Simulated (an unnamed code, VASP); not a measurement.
## Two plane-wave programs on Al2H

```
Al H
1.0
     4.12280    0.00000    0.00000
    -2.06140    3.57045    0.00000
     0.00000    0.00000    2.72791
Al H
2 1
Direct
  0.00000 0.00000 0.50000
  0.33333 0.66667 0.00000
  0.66667 0.33333 0.50000
```

Change from the starting cell: species swapped into the In2Bi type (P-6m2, No. 187).

Alike in both runs: functional PBE; k mesh 12 × 12 × 18; occupations gaussian, width 0.1 eV; no spin polarisation.

The unnamed code relaxed the structure, and its values are those at the end. VASP's run is a single point on that final structure, the one shown.

|  | VASP | unnamed code |
| --- | --- | --- |
| version | VASP 6.6.1 | unnamed code |
| potentials or method | VASP PAW PBE potentials, release 64 (Al, H) | scalar-relativistic, plane waves, PAW |
| plane-wave cutoff (eV) | 520 | 420 |
| valence electrons in the cell | 7 | 7 |

```tsv
	VASP	unnamed code	unnamed code less VASP
gap on the k mesh at the Fermi level (eV)	none	none	-
pressure (GPa)	-0.1	0.0	+0.07
```

A gap of «none» marks a metal or a gap that the smearing closes.

How long it took:

- unnamed code: 68 s of wall time on 1 thread of an Intel Xeon at 2.7 GHz, started by `dft run input.yaml --threads 1 --pin off --max-ram 2560MiB --backend cpu --events-out ev --progress --plain --runs-dir out`.

Each time is that of a single run on a host shared with other jobs, which can slow it. The unnamed code's time covers its whole relaxation, of 8 steps. The unnamed code was a development build. These times show the scale of the cost.
